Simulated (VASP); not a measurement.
# SiC (F222) in VASP: a series of runs, part 2 of 2

VASP 6.6.1. Earlier steps stand in the parts before.

## Step 3: Single point, PBE

INCAR reads:

```
ALGO = Normal
EDIFF = 1E-6
ENCUT = 600
GGA = PE
GGA_COMPAT = F
ISIF = 2
ISMEAR = 0
LASPH = T
LCHARG = F
LREAL = F
LWAVE = F
NBANDS = 11
NELM = 120
PREC = Accurate
SIGMA = 0.05
```

KPOINTS reads:

```
k-points
0
Gamma
  10 10 10
```

POSCAR reads:

```
SiC
1.0
    0.0000000000      2.1898586930      2.2281812201
    2.1515361659      0.0000000000      2.2281812201
    2.1515361659      2.1898586930      0.0000000000
Si C
1 1
Direct
    0.0000000000      0.0000000000      0.0000000000
    0.7500000000      0.7500000000      0.7500000000
```

Potentials or basis: VASP PAW PBE potentials, release 64 (Si, C).

Run with:

```console
$ cat potpaw_PBE.64/Si/POTCAR potpaw_PBE.64/C/POTCAR > POTCAR
$ mpirun -np 1 vasp_std > vasp.out
```

OUTCAR:

```text
EDIFF = 1E-6
   ENCUT = 600
   GGA = PE
   ISIF = 2
   ISMEAR = 0
   LASPH = T
   LREAL = F
   NELM = 120
   PREC = Accurate

 ion  position               nearest neighbor table
   1  0.000  0.000  0.000-   2 1.90   2 1.90   2 1.90   2 1.90
   2  0.750  0.750  0.750-   1 1.90   1 1.90   1 1.90   1 1.90

  LATTYP: Found a face centered orthorhombic cell.
 ALAT       =     4.3030723318
 B/A-ratio  =     1.0178117048
 C/A-ratio  =     1.0356234096

  Lattice vectors:

 A1 = (   0.0000000000,   2.1898586930,   2.2281812201)
 A2 = (   2.1515361659,   0.0000000000,   2.2281812201)
 A3 = (   2.1515361659,   2.1898586930,   0.0000000000)

Analysis of symmetry for initial positions (statically):
=====================================================================
 Subroutine PRICEL returns:
 Original cell was already a primitive cell.

 Routine SETGRP: Setting up the symmetry group for a
 face centered orthorhombic supercell.

 Subroutine GETGRP returns: Found  4 space group operations
 (whereof  4 operations were pure point group operations)
 out of a pool of  8 trial point group operations.

The static configuration has the point symmetry D_2 .

Analysis of symmetry for dynamics (positions and initial velocities):
=====================================================================
 Subroutine PRICEL returns:
 Original cell was already a primitive cell.

 Routine SETGRP: Setting up the symmetry group for a
 face centered orthorhombic supercell.

 Subroutine GETGRP returns: Found  4 space group operations
 (whereof  4 operations were pure point group operations)
 out of a pool of  8 trial point group operations.

The dynamic configuration has the point symmetry D_2 .

 Subroutine INISYM returns: Found  4 space group operations
 (whereof  4 operations are pure point group operations),
 and found     1 'primitive' translations

----------------------------------------------------------------------------------------

[... 114 lines left out ...]
  Fermi-wavevector in a.u.,A,eV,Ry     =   1.186833  2.242790 19.164805  1.408573
  Thomas-Fermi vector in A             =   2.322998
   LORBIT       =      0    0 simple, 1 ext, 2 COOP (PROOUT), +10 PAW based schemes
   GGA     = PE    functional components
   LHFCALC =     F    Hartree Fock is set to
   AEXX    =    0.0000 exact exchange contribution
   IVDW    =     0    specifies the selected vdW correction
   LEPSILON=     F    determine dielectric tensor
   LRPA    =     F    only Hartree local field effects (RPA)
 non-spin polarized calculation
 Gauss-broadening in eV      SIGMA  =   0.05
  energy-cutoff  :      600.00
  volume of cell :       21.00
 maximum number of plane-waves:       714
 NGX is ok and might be reduce to    28
   NGX = 13   NGY = 13   NGZ = 13

 number of electron       8.0000000 magnetization

 Free energy of the ion-electron system (eV)
  ---------------------------------------------------
  ext. energy  EPLUGINS =         0.00000000
  ---------------------------------------------------
  free energy    TOTEN  =       -15.05188572 eV

  energy without entropy =      -15.05188572  energy(sigma->0) =      -15.05188572

 E-fermi :   8.2854     XC(G=0): -11.2936

 val. band max:        8.0623562245   @ k =   0.0000   0.0000   0.0000
 cond. band min:       9.1642427950   @ k =   0.0000   0.5000   0.5000
 fundamental gap:      1.1018865705
 Fermi energy:         8.2854054360

 k-point     1 :       0.0000    0.0000    0.0000
  band No.  band energies     occupation
      1      -7.3443      2.00000
      2       7.8253      2.00000
      3       7.9529      2.00000
      4       8.0624      2.00000
      5      14.0006      0.00000
      6      15.1064      0.00000
      7      15.1583      0.00000
      8      15.2009      0.00000
      9      21.8943      0.00000
     10      22.8003      0.00000
     11      24.2007      0.00000
[... 309 lines left out ...]
 k-point    24 :       0.4000    0.3000    0.0000
  band No.  band energies     occupation
      1      -4.3291      2.00000
      2       2.2358      2.00000
      3       4.9062      2.00000
      4       5.5152      2.00000
      5      10.9173      0.00000
      6      13.7757      0.00000
      7      19.2505      0.00000
      8      19.8926      0.00000
      9      21.3779      0.00000
     10      26.0249      0.00000
     11      28.8589      0.00000

 [... further k-points ...]
[... 5 lines left out ...]
  --------------------------------------------------------------------------------------
  -------------------------------------------------------------------------------------
  Total        0.5460228      0.0155044     -0.6322756      0.0000000      0.0000000      0.0000000
  in kB       41.6654563      1.1830961    -48.2471591      0.0000000      0.0000000      0.0000000
  external PRESSURE =      -1.7995356 kB  Pullay stress =       0.0000000 kB

 VOLUME and BASIS-vectors are now :
 -----------------------------------------------------------------------------
  energy-cutoff  :      600.00
  volume of cell :       21.00
      direct lattice vectors                 reciprocal lattice vectors
     0.000000000  2.189858693  2.228181220    -0.232392096  0.228325235  0.224398265
     2.151536166  0.000000000  2.228181220     0.232392096 -0.228325235  0.224398265
     2.151536166  2.189858693  0.000000000     0.232392096  0.228325235 -0.224398265

 POSITION                                       TOTAL-FORCE (eV/Angst)
 -----------------------------------------------------------------------------------
      0.00000      0.00000      0.00000         0.000000     -0.000000     -0.000000
      3.22730      3.28479      3.34227        -0.000000      0.000000      0.000000
 -----------------------------------------------------------------------------------
    total drift:                                0.000000      0.000000      0.000000

  FREE ENERGIE OF THE ION-ELECTRON SYSTEM (eV)
  ---------------------------------------------------
  free  energy   TOTEN  =       -15.0518857229 eV

  energy  without entropy=      -15.0518857229  energy(sigma->0) =      -15.05188572
```

OSZICAR:

```text
N       E                     dE             d eps       ncg     rms          rms(c)
DAV:   1     0.590569465905E+01    0.59057E+01   -0.42698E+03  3882   0.690E+02
DAV:   2    -0.161465731165E+02   -0.22052E+02   -0.20942E+02  4770   0.117E+02
DAV:   3    -0.168621244924E+02   -0.71555E+00   -0.71398E+00  4642   0.175E+01
DAV:   4    -0.168650862539E+02   -0.29618E-02   -0.29616E-02  4368   0.141E+00
DAV:   5    -0.168650999295E+02   -0.13676E-04   -0.13675E-04  4650   0.905E-02    0.865E+00
DAV:   6    -0.151042858222E+02    0.17608E+01   -0.64601E+00  4218   0.113E+01    0.381E+00
DAV:   7    -0.150593413617E+02    0.44944E-01   -0.36649E-01  4539   0.348E+00    0.175E+00
DAV:   8    -0.150516709441E+02    0.76704E-02   -0.20067E-02  4323   0.947E-01    0.171E-01
DAV:   9    -0.150517705588E+02   -0.99615E-04   -0.16897E-03  4737   0.233E-01    0.112E-01
DAV:  10    -0.150518829582E+02   -0.11240E-03   -0.24807E-04  4277   0.952E-02    0.264E-02
DAV:  11    -0.150518853074E+02   -0.23492E-05   -0.45164E-05  4533   0.347E-02    0.695E-03
DAV:  12    -0.150518857229E+02   -0.41552E-06   -0.21275E-06  4012   0.876E-03
   1 F= -.15051886E+02 E0= -.15051886E+02  d E =-.642347E-13
```

stdout:

```text
POSCAR found type information on POSCAR SiC
 POSCAR found :  2 types and       2 ions
 scaLAPACK will be used
 LDA part: xc-table for (Slater+PW92), standard interpolation
 POSCAR, INCAR and KPOINTS ok, starting setup
 FFT: planning ... GRIDC
 FFT: planning ... GRID_SOFT
 FFT: planning ... GRID
 WAVECAR not read
 entering main loop
```

It took 69 s on 1 thread of Intel Xeon 8259CL, shared host; peak memory 0.18 GiB.

What came out:

| Property | Result |
| --- | --- |
| Free energy | -15.0519 eV |
| Pressure | -0.2 GPa |
| Band gap on the k mesh | 1.10 eV (least direct gap 4.49 eV) |

Caveat: the cell differs from its parent crystal (strain +e along x and -e along y -0.0175, strain +e along z and -e/2 along x and y +0.0000); the stress differs along the axes, from -5 to 4 GPa. A k mesh can miss the band edges.
